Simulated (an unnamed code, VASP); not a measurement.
**Ir4Pt: VASP beside the unnamed code**

INCAR

```
PREC = Accurate
ENCUT = 600
EDIFF = 1E-6
ISMEAR = 0
SIGMA = 0.2
LREAL = F
LASPH = T
NELM = 60
ALGO = Normal
ISIF = 3
LWAVE = F
LCHARG = F
GGA = PE
IBRION = 2
NSW = 36
EDIFFG = -0.08
```

File KPOINTS:

```
regular mesh
0
Gamma
  4 4 4
```

Contents of POSCAR:

```
Ir4Pt
1.0
    4.0839607100      0.0000000000      0.0000000000
    0.0000000000      4.0839607100      0.0000000000
    0.0000000000      0.0000000000      4.0839607100
Ir Pt
4 1
Direct
    0.5000000000      0.5000000000      0.5000000000
    0.0000000000      0.5000000000      0.5000000000
    0.5000000000      0.0000000000      0.5000000000
    0.5000000000      0.5000000000      0.0000000000
    0.0000000000      0.0000000000      0.0000000000
```

Input for the unnamed code:

```yaml
crystal:
  lattice:
    - [4.08396071, 0.0, 0.0]
    - [0.0, 4.08396071, 0.0]
    - [0.0, 0.0, 4.08396071]
  atoms:
    - { symbol: Ir, position: [0.5, 0.5, 0.5] }
    - { symbol: Ir, position: [0.0, 0.5, 0.5] }
    - { symbol: Ir, position: [0.5, 0.0, 0.5] }
    - { symbol: Ir, position: [0.5, 0.5, 0.0] }
    - { symbol: Pt, position: [0.0, 0.0, 0.0] }
basis:
  ecutwfc: 420
kpoints:
  mp_grid: { grid: [4, 4, 4] }
hamiltonian:
  xc: pbe
scf:
  occupations: { method: gaussian, width: 0.2 }
  lower_state_search: "off"
output:
  forces: true
  stress: true
  eigenvalues: true
relax:
  adjacent_minimum: "off"
  f_tol: 0.08
  max_steps: 16
  cell: { stress_tol: 0.8 }
```

Change from the starting cell: species swapped into the Mn4N type (Pm-3m, No. 221).

Alike in both runs: task relaxation of cell and atoms; functional PBE; k mesh 4 × 4 × 4; occupations gaussian, width 0.2 eV; no spin polarisation.

|  | VASP | unnamed code |
| --- | --- | --- |
| version | VASP 6.6.1 | unnamed code |
| potentials or method | VASP PAW PBE potentials, release 64 (Ir, Pt) | scalar-relativistic, plane waves, PAW |
| plane-wave cutoff (eV) | 600 | 420 |
| valence electrons in the cell | 46 | 86 |

|  | VASP | unnamed code | unnamed code less VASP |
| --- | --- | --- | --- |
| gap on the k mesh at the Fermi level, each at its own relaxed structure (eV) | none | none | - |
| relaxed volume (Å³/atom) | 20.67 | 20.57 | -0.101 |
| relaxed length of the cell vector where the two differ most in proportion (Å) | 4.693 | 4.685 | -0.0077 |

A gap of «none» marks a metal or a gap that the smearing closes. VASP's potentials hold 46 valence electrons a cell and the unnamed code's 86, so a difference there can come from the potentials and not from the codes.

The k mesh is coarse, so the values compare programs but aren't converged. Neither program's run includes spin-orbit coupling. Noted on VASP's run: the volume moved by over 15 %.

Time and hardware:

- unnamed code: 20 s of wall time on 1 thread of an Intel Xeon Platinum 8488C (Sapphire Rapids), started by `dft run input.yaml --threads 1 --pin off --max-ram 2560MiB --backend cpu --events-out ev --progress --plain --runs-dir out`.

Each run was timed once on a host shared with other jobs, which can slow it. The unnamed code's time covers its whole relaxation, of 9 steps. The unnamed code was a development build.
